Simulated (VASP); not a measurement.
LiTlS2:

```
CELL_PARAMETERS angstrom
2.03077 1.17246 6.62904
-2.03077 1.17246 6.62904
0.00000 -2.34493 6.62904
ATOMIC_POSITIONS crystal
Li 0.00945 0.00945 0.00945
Tl 0.48962 0.48962 0.48962
S 0.36839 0.36839 0.36839
S 0.88253 0.88253 0.88253
```

This cell differs from its parent crystal: uniaxial z strain -0.9%.

Base run:

```yaml
Program: VASP 6.6.1
Functional: PBE
Potentials_or_basis: VASP PAW PBE potentials, release 64 (Li_sv, Tl_d, S)
Cutoff: 520 eV
k_mesh: 8 × 8 × 8
Occupations: fermi-dirac, width 0.02 eV
Spin: no spin polarisation
```

Its results: band gap on the k mesh 0.13 eV; largest force 0.194 eV/Å.

Q: The run is repeated on the same cell with these changes: functional from PBE to r2SCAN. What comes out?

A: Band gap on the k mesh 0.40 eV; largest force 0.028 eV/Å.

Caveats: spin-orbit coupling is left out, which moves the levels of the heavy elements; the PAW data sets were made with another functional, which shifts forces and pressure a little (at least some runs).

A k mesh can miss the band edges.

Wall times with 4 atoms in the input: PBE single point, 3.3 min; r2SCAN single point, 16 min. They ran on one MPI rank of Intel Xeon 6975P-C (Granite Rapids). Launch command: `mpirun -np 1 vasp_std > vasp.out`. This isn't a like-for-like benchmark. The hosts were shared with other jobs, which can slow a run.
